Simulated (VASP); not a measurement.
# CuSi16 (a cell with a defect) in VASP: a series of runs

CuSi16 (a cell with a defect) is run at these levels: PBE; tasks: single point.

All numbers are computed with VASP 6.6.1; they aren't measurements. Logs are shortened: lines on timing, memory, paths and dates and some standing lists are left out, and cuts for length are marked.

### 1 The cell of the first run

The cell holds a defect, 17 atoms: a = 7.679 Å, b = 7.679 Å, c = 7.679 Å, α = 60.00°, β = 60.00°, γ = 60.00°.

### 2 Single point, PBE

Contents of INCAR:

```
PREC = Accurate
ENCUT = 520
EDIFF = 1E-7
ISMEAR = 0
SIGMA = 0.05
LREAL = Auto
LASPH = T
NELM = 100
ALGO = Normal
ISIF = 2
LWAVE = F
LCHARG = F
GGA = PE
NELECT = 74.0
NBANDS = 52
```

Contents of KPOINTS:

```
regular mesh
0
Gamma
  2 2 2
```

Contents of POSCAR:

```
CuSi16
1.0
    0.0000000000      5.4300000000      5.4300000000
    5.4300000000      0.0000000000      5.4300000000
    5.4300000000      5.4300000000      0.0000000000
Si Cu
16 1
Direct
   -0.0136412523     -0.0138360958      0.0399602210
    0.1263488950      0.1263862799      0.1339634438
    0.0079563536      0.0076215470      0.5072836096
    0.1126875691      0.1130892265      0.6679663904
    0.0067680479      0.4988477901     -0.0064288214
    0.1271420810      0.6134122468      0.1322953039
    0.0050988029      0.4814083794      0.5053170350
    0.1379463168      0.6219951197      0.6217616022
    0.4988993554      0.0066645488     -0.0062923573
    0.6135273481      0.1270919890      0.1323034070
    0.4811623389      0.0050383978      0.5053317680
    0.6219872928      0.1375620626      0.6219217311
    0.4997460405      0.4995952118     -0.0070458564
    0.6337500000      0.6337503683      0.0987853591
    0.5086359116      0.5080965009      0.4702011050
    0.6190809392      0.6193297422      0.6209687845
    0.8364465009      0.8365470534      0.4919048803
```

Potentials or basis: VASP PAW PBE potentials, release 64 (Si, Cu).

Command:

```sh
$ cat potpaw_PBE.64/Si/POTCAR potpaw_PBE.64/Cu/POTCAR > POTCAR
$ mpirun -np 1 vasp_std > vasp.out
```

OUTCAR:

```text
PREC = Accurate
   ENCUT = 520
   EDIFF = 1E-7
   ISMEAR = 0
   LREAL = Auto
   LASPH = T
   NELM = 100
   ISIF = 2
   GGA = PE
   NELECT = 74.0

 ion  position               nearest neighbor table
   1  0.986  0.986  0.040-   4 2.33   6 2.35  10 2.35   2 2.36  17 2.83
   2  0.126  0.126  0.134-   5 2.34   9 2.34   3 2.34   1 2.36
   3  0.008  0.008  0.507-   4 2.34   2 2.34  17 2.35   8 2.42  12 2.42
   4  0.113  0.113  0.668-   7 2.32  11 2.33   1 2.33   3 2.34
   5  0.007  0.499  0.994-   8 2.33   2 2.34  14 2.34   6 2.34
   6  0.127  0.613  0.132-  13 2.34   7 2.34   5 2.34   1 2.35
   7  0.005  0.481  0.505-   4 2.32  17 2.33   6 2.34  16 2.42   8 2.45
   8  0.138  0.622  0.622-   5 2.33  15 2.33   3 2.42  17 2.43   7 2.45
   9  0.499  0.007  0.994-  12 2.33   2 2.34  14 2.34  10 2.34
  10  0.614  0.127  0.132-  13 2.34  11 2.34   9 2.34   1 2.35
  11  0.481  0.005  0.505-   4 2.33  17 2.33  10 2.34  16 2.42  12 2.45
  12  0.622  0.138  0.622-  15 2.33   9 2.33   3 2.42  17 2.43  11 2.45
  13  0.500  0.500  0.993-  16 2.33  10 2.34   6 2.34  14 2.35
  14  0.634  0.634  0.099-  15 2.33   9 2.34   5 2.34  13 2.35
  15  0.509  0.508  0.470-  14 2.33  12 2.33   8 2.33  16 2.34
  16  0.619  0.619  0.621-  13 2.33  15 2.34  11 2.42   7 2.42  17 2.46
  17  0.836  0.837  0.492-   7 2.33  11 2.33   3 2.35  12 2.43   8 2.43  16 2.46   1 2.83

  LATTYP: Found a face centered cubic cell.
 ALAT       =    10.8600000000

  Lattice vectors:

 A1 = (   0.0000000000,   5.4300000000,   5.4300000000)
 A2 = (   5.4300000000,   0.0000000000,   5.4300000000)
 A3 = (   5.4300000000,   5.4300000000,   0.0000000000)

Analysis of symmetry for initial positions (statically):
=====================================================================
 Subroutine PRICEL returns:
 Original cell was already a primitive cell.

 Routine SETGRP: Setting up the symmetry group for a
 face centered cubic supercell.

 Subroutine GETGRP returns: Found  1 space group operations
 (whereof  1 operations were pure point group operations)
 out of a pool of 48 trial point group operations.

The static configuration has the point symmetry C_1 .

Analysis of symmetry for dynamics (positions and initial velocities):
=====================================================================
 Subroutine PRICEL returns:
 Original cell was already a primitive cell.

 Routine SETGRP: Setting up the symmetry group for a
 face centered cubic supercell.

 Subroutine GETGRP returns: Found  1 space group operations
 (whereof  1 operations were pure point group operations)
 out of a pool of 48 trial point group operations.

[... 121 lines left out ...]
   POTIM  = 0.5000    time-step for ionic-motion
   TEBEG  =    0.0;   TEEND  =   0.0 temperature during run
   PSTRESS=    0.0 pullay stress
   NELECT =      74.0000    total number of electrons
   NUPDOWN=      -1.0000    fix difference up-down
   EMIN   =  10.00;   EMAX   =-10.00  energy-range for DOS
   EFERMI =   0.00;   METHOD = LEGACY
   ISMEAR =     0;   SIGMA  =   0.05  broadening in eV -4-tet -1-fermi 0-gaus
   EFERMI_NEDOS =   21; number of points for ismear=-14 and -15
   IALGO  =     38    algorithm
   IMIX   =      4    mixing-type and parameters
     AMIX     =   0.40;   BMIX     =  1.00
     AMIX_MAG =   1.60;   BMIX_MAG =  1.00
  volume/ion in A,a.u.               =      18.84       127.11
  Fermi-wavevector in a.u.,A,eV,Ry     =   1.004636  1.898488 13.732283  1.009294
  Thomas-Fermi vector in A             =   2.137265
   LORBIT       =      0    0 simple, 1 ext, 2 COOP (PROOUT), +10 PAW based schemes
   GGA     = PE    functional components
   LHFCALC =     F    Hartree Fock is set to
   AEXX    =    0.0000 exact exchange contribution
   IVDW    =     0    specifies the selected vdW correction
   LEPSILON=     F    determine dielectric tensor
   LRPA    =     F    only Hartree local field effects (RPA)
 non-spin polarized calculation
 Gauss-broadening in eV      SIGMA  =   0.05
  energy-cutoff  :      520.00
  volume of cell :      320.21
 maximum number of plane-waves:      8646
 NGX is ok and might be reduce to    60

 number of electron      74.0000002 magnetization

 Free energy of the ion-electron system (eV)
  ---------------------------------------------------
  ext. energy  EPLUGINS =         0.00000000
  ---------------------------------------------------
  free energy    TOTEN  =       -94.21114902 eV

  energy without entropy =      -94.20764420  energy(sigma->0) =      -94.20939661

 E-fermi :   6.4254     XC(G=0):  -9.6120

 val. band max:        6.3835552083   @ k =   0.0000   0.0000   0.0000
 cond. band min:       6.4671749250   @ k =   0.0000   0.0000   0.0000
 fundamental gap:      0.0836197168
 Fermi energy:         6.4253650667

 k-point     1 :       0.0000    0.0000    0.0000
  band No.  band energies     occupation
      1      -5.8938      2.00000
      2      -3.5346      2.00000
      3      -3.5025      2.00000
      4      -3.4890      2.00000
      5      -3.4702      2.00000
      6      -1.9769      2.00000
[... 405 lines left out ...]
     48      10.4418      0.00000
     49      10.4637      0.00000
 [bands above 49 left out]

------------------------ aborting loop because EDIFF is reached ----------------------------------------

  FORCE on cell =-STRESS in cart. coord.  units (eV):
  Direction    XX          YY          ZZ          XY          YZ          ZX
  --------------------------------------------------------------------------------------
  -------------------------------------------------------------------------------------
  Total       -1.1171765     -1.1703459     -1.6497035     -0.4965838     -0.2148229     -0.1525038
  in kB       -5.5898854     -5.8559229     -8.2544281     -2.4846980     -1.0748844     -0.7630652
  external PRESSURE =      -6.5667455 kB  Pullay stress =       0.0000000 kB

 VOLUME and BASIS-vectors are now :
 -----------------------------------------------------------------------------
  energy-cutoff  :      520.00
  volume of cell :      320.21
      direct lattice vectors                 reciprocal lattice vectors
     0.000000000  5.430000000  5.430000000    -0.092081031  0.092081031  0.092081031
     5.430000000  0.000000000  5.430000000     0.092081031 -0.092081031  0.092081031
     5.430000000  5.430000000  0.000000000     0.092081031  0.092081031 -0.092081031

 POSITION                                       TOTAL-FORCE (eV/Angst)
 -----------------------------------------------------------------------------------
      5.57185      5.57291     10.71080        -0.007909     -0.008179     -0.002827
      1.41370      1.41350      1.37235         0.009357      0.009846      0.017043
      2.79594      2.79775      0.08459         0.018268      0.018234     -0.006138
      4.24113      4.23895      1.22597        -0.009172     -0.009018      0.012894
      8.10384      5.43184      2.74549         0.003755     -0.009775     -0.011338
      4.04919      1.40875      4.02121        -0.015354      0.002680      0.000253
[... 9 lines left out ...]
      6.73482      6.73347      6.72457        -0.000206      0.000087      0.008178
      7.21349      7.21295      9.08435        -0.036680     -0.036495      0.075014
 -----------------------------------------------------------------------------------
    total drift:                               -0.001901     -0.002913      0.004420

  FREE ENERGIE OF THE ION-ELECTRON SYSTEM (eV)
  ---------------------------------------------------
  free  energy   TOTEN  =       -94.2111490186 eV

  energy  without entropy=      -94.2076442026  energy(sigma->0) =      -94.20939661
```

OSZICAR:

```text
N       E                     dE             d eps       ncg     rms          rms(c)
DAV:   1     0.325834018823E+03    0.32583E+03   -0.27668E+04   832   0.123E+03
DAV:   2    -0.555329973605E+02   -0.38137E+03   -0.35541E+03   864   0.239E+02
DAV:   3    -0.959974797687E+02   -0.40464E+02   -0.38116E+02  1112   0.793E+01
[... 14 lines left out ...]
DAV:  18    -0.942111482119E+02    0.74606E-05   -0.42022E-05  1288   0.137E-01    0.770E-03
DAV:  19    -0.942111494360E+02   -0.12241E-05   -0.86614E-06  1048   0.141E-02    0.607E-03
DAV:  20    -0.942111489642E+02    0.47177E-06   -0.32887E-06  1288   0.498E-02    0.150E-03
DAV:  21    -0.942111490657E+02   -0.10146E-06   -0.95512E-07   956   0.371E-03    0.227E-03
DAV:  22    -0.942111490186E+02    0.47101E-07   -0.19535E-08   576   0.232E-03
   1 F= -.94211149E+02 E0= -.94209397E+02  d E =-.350482E-02
```

stdout:

```text
POSCAR found type information on POSCAR SiCu
 POSCAR found :  2 types and      17 ions
 scaLAPACK will be used
 LDA part: xc-table for (Slater+PW92), standard interpolation
 POSCAR, INCAR and KPOINTS ok, starting setup
 FFT: planning ... GRIDC
 FFT: planning ... GRID_SOFT
 FFT: planning ... GRID
 WAVECAR not read
 entering main loop
 the old and the new charge density differ
 old charge density:    75.00000 new   74.00000
    0.222E+01
```

Wall time 5.8 min (1 thread of Intel Xeon Platinum 8259CL at 2.50GHz (Skylake/Cascade Lake), shared host); peak memory 0.5 GiB.

What came out:

| Item | Value |
| --- | --- |
| Free energy | -94.2111 eV |
| Largest force | 0.091 eV/Å |

Forces in eV/Å, atoms in the order of the input:
```
Si  -0.008 -0.008 -0.003
Si   0.009  0.010  0.017
Si   0.018  0.018 -0.006
Si  -0.009 -0.009  0.013
Si   0.004 -0.010 -0.011
Si  -0.015  0.003  0.000
Si   0.002  0.008 -0.035
Si   0.000  0.008  0.006
Si  -0.010  0.004 -0.012
Si   0.002 -0.016  0.000
Si   0.008  0.003 -0.034
Si   0.009  0.000  0.006
Si   0.010  0.010  0.002
Si   0.016  0.016 -0.014
Si   0.000 -0.002 -0.013
Si   0.000  0.000  0.008
Cu  -0.037 -0.036  0.075
```

Levels at points of the mesh, in eV from the Fermi level:
| k point | band 34 | band 35 | band 36 | band 37 | band 38 | band 39 | band 40 | band 41 |
| --- | --- | --- | --- | --- | --- | --- | --- | --- |
| (0.00, 0.00, 0.00) | -1.11 | -0.61 | -0.21 | -0.04 | 0.04 | 0.25 | 0.56 | 0.58 |
| (0.50, 0.00, 0.00) | -1.02 | -0.94 | -0.91 | -0.77 | 0.56 | 1.08 | 1.17 | 1.29 |
| (0.00, 0.50, 0.00) | -1.02 | -0.94 | -0.91 | -0.77 | 0.56 | 1.08 | 1.17 | 1.29 |
| (0.00, 0.00, 0.50) | -0.94 | -0.92 | -0.61 | -0.52 | 0.52 | 0.97 | 1.37 | 1.39 |
| (0.50, 0.50, 0.50) | -1.01 | -0.94 | -0.93 | -0.80 | 0.54 | 1.08 | 1.16 | 1.28 |
| (0.50, 0.50, 0.00) | -1.56 | -1.52 | -1.45 | -1.18 | 0.66 | 0.91 | 1.89 | 2.04 |
| (0.00, 0.50, 0.50) | -1.55 | -1.54 | -1.46 | -1.16 | 0.66 | 0.91 | 1.88 | 2.05 |
| (0.50, 0.00, 0.50) | -1.55 | -1.54 | -1.46 | -1.16 | 0.66 | 0.91 | 1.88 | 2.05 |

Caveat: the k points lie up to 0.50 Å⁻¹ apart; the cell carries a net charge on a neutralising background, which shifts energy and pressure; the cell is charged against a uniform background, so pressure and absolute levels hang on convention.

(Part 1 of 2 ends here.)
